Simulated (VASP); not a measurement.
WSe2: single point with PBEsol+D3(BJ)

WSe2, a slab with vacuum:

```
CELL_PARAMETERS angstrom
3.25262 0.00000 0.00000
-1.62631 2.81685 0.00000
0.00000 0.00000 26.16000
ATOMIC_POSITIONS crystal
Se 0.66667 0.33333 0.28819
Se 0.66667 0.33333 0.41620
W 0.33333 0.66667 0.35224
```

```
Program                : VASP 6.6.1
Task                   : single point
Functional             : PBEsol
Dispersion             : D3(BJ)
Potentials or basis    : VASP PAW PBE potentials, release 64 (Se, W_sv)
Cutoff                 : 400 eV
k mesh                 : 12 × 12 × 1
Occupations            : gaussian, width 0.04 eV
Spin                   : no spin polarisation
Dipole correction      : yes
Further INCAR settings : ALGO = Normal; EDIFF = 1e-06; NBANDS = 20; NELMDL = -8
```

```json
{
  "Largest force": "0.109 eV/Å",
  "Band gap on the k mesh": "1.68 eV (least direct gap 1.75 eV)",
  "Dispersion energy per atom": "-0.290 eV"
}
```

Forces in eV/Å, atoms in the order of the input:
```
Se   0.000  0.000 -0.078
Se   0.000  0.000  0.109
W    0.000  0.000 -0.031
```

Levels at points of the mesh, in eV from the valence-band top:
| k point | band 9 | band 10 | band 11 | band 12 | band 13 | band 14 | band 15 | band 16 | band 17 | band 18 |
| --- | --- | --- | --- | --- | --- | --- | --- | --- | --- | --- |
| (0.00, 0.00, 0.00) | -2.33 | -2.30 | -1.14 | -1.14 | -0.46 | 3.12 | 3.12 | 3.31 | 3.31 | 4.43 |
| (0.50, 0.00, 0.00) | -4.28 | -3.00 | -2.22 | -1.04 | -0.81 | 2.60 | 2.90 | 3.78 | 4.51 | 4.58 |

It took 3.3 min on 1 thread of Intel Xeon 8259CL, with other jobs on the host, peak memory 0.34 GiB.

Caveat: the PAW data sets were made with another functional, which shifts forces and pressure a little; spin-orbit coupling is left out, which moves the levels of the heavy elements.
